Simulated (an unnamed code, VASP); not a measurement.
## Au: VASP beside the unnamed code

File INCAR:

```
SYSTEM = Au
PREC = Accurate ; ENCUT = 520
EDIFF = 1E-7 ; ISMEAR = 0
SIGMA = 0.15 ; LREAL = .False.
LASPH = .True. ; NELM = 60
ALGO = Fast ; ISIF = 2
LWAVE = .False. ; LCHARG = .False.
GGA = PS ; NBANDS = 12
```

Contents of KPOINTS:

```
Automatic mesh
0
Gamma
  22 22 22
  0 0 0
```

File POSCAR:

```
Au
1.0
   -1.4765331559      1.4765331559      2.0878178824
    1.4765331559     -1.4765331559      2.0878178824
    1.4765331559      1.4765331559     -2.0878178824
Au
1
Direct
    0.0000000000      0.0000000000      0.0000000000
```

Input for the unnamed code:

```yaml
crystal:
  lattice:
    - [-1.4765331559, 1.4765331559, 2.0878178824]
    - [1.4765331559, -1.4765331559, 2.0878178824]
    - [1.4765331559, 1.4765331559, -2.0878178824]
  atoms:
    - { symbol: Au, position: [0.0, 0.0, 0.0] }
basis:
  ecutwfc: 420
kpoints:
  mp_grid: { grid: [22, 22, 22] }
hamiltonian:
  xc: pbesol
scf:
  occupations: { method: gaussian, width: 0.15 }
output:
  forces: true
  stress: true
  eigenvalues: true
```

Alike in both runs: task single point; functional PBEsol; k mesh 22 × 22 × 22; occupations gaussian, width 0.15 eV; no spin polarisation.

|  | VASP | unnamed code |
| --- | --- | --- |
| version | VASP 6.6.1 | unnamed code |
| potentials or method | VASP PAW PBE potentials, release 64 (Au) | scalar-relativistic, plane waves, PAW |
| plane-wave cutoff (eV) | 520 | 420 |
| valence electrons in the cell | 11 | 19 |

The unnamed code gave:

* gap on the k mesh at the Fermi level (eV): none
* pressure (GPa): -9.7

Q: Estimate VASP's values.

A: gap on the k mesh at the Fermi level (eV): none; pressure (GPa): -9.9.

VASP's potentials were made for PBE, not for PBEsol. A gap of «none» marks a metal or a gap that the smearing closes. VASP's potentials hold 11 valence electrons a cell and the unnamed code's 19, so a difference there can come from the potentials and not from the codes.

Neither program's run includes spin-orbit coupling.

Run times:

- unnamed code: 21 s of wall time on 1 thread of an Intel Xeon at 2.5 GHz (Skylake/Cascade Lake), started by `dft run input.yaml --threads 1 --pin off --max-ram 2560MiB --backend cpu --events-out ev --progress --plain --runs-dir out`.

Each time is that of a single run on a shared host, so it is rough. A time includes anything else that the run computed. The unnamed code was a development build. These times show the scale of the cost.
